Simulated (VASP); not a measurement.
InAs, 2 atoms in the cell. Symmetry: F-43m, No. 216, cubic system. Conventional cell: a = 6.109 Å, b = 6.109 Å, c = 6.109 Å, α = 90.00°, β = 90.00°, γ = 90.00°. In (site symmetry -43m) has 4 As at 2.65 Å within 3.5 Å. Within 3.5 Å of As (site symmetry -43m) lie 4 In at 2.65 Å. 

| Quantity | Value |
| --- | --- |
| Program | VASP 6.6.1 |
| Task | single point |
| Functional | PBE |
| Potentials or basis | VASP PAW PBE potentials, release 64 (In_d, As) |
| Cutoff | 500 eV |
| k mesh | 6 × 6 × 6 |
| Occupations | fermi-dirac, width 0.02 eV |
| Spin | no spin polarisation |
| Dipole correction | no |
| Further INCAR settings | ALGO = Normal; EDIFF = 1e-06; NBANDS = 16; ISYM = 0 |

Potentials or basis: VASP PAW PBE potentials, release 64 (In_d, As).

Command:

```console
$ cat potpaw_PBE.64/In_d/POTCAR potpaw_PBE.64/As/POTCAR > POTCAR
$ mpirun -np 1 vasp_std > vasp.out
```

Hardware: 1 thread of Intel(R) Xeon(R) Processor (Emerald Rapids), on a shared host.

Problem. Estimate the wall time of this run.

Solution. Wall time 38 s on 1 thread of Intel(R) Xeon(R) Processor (Emerald Rapids) (shared host), peak memory 0.24 GiB. Counts: scf iterations 12, k points 112.
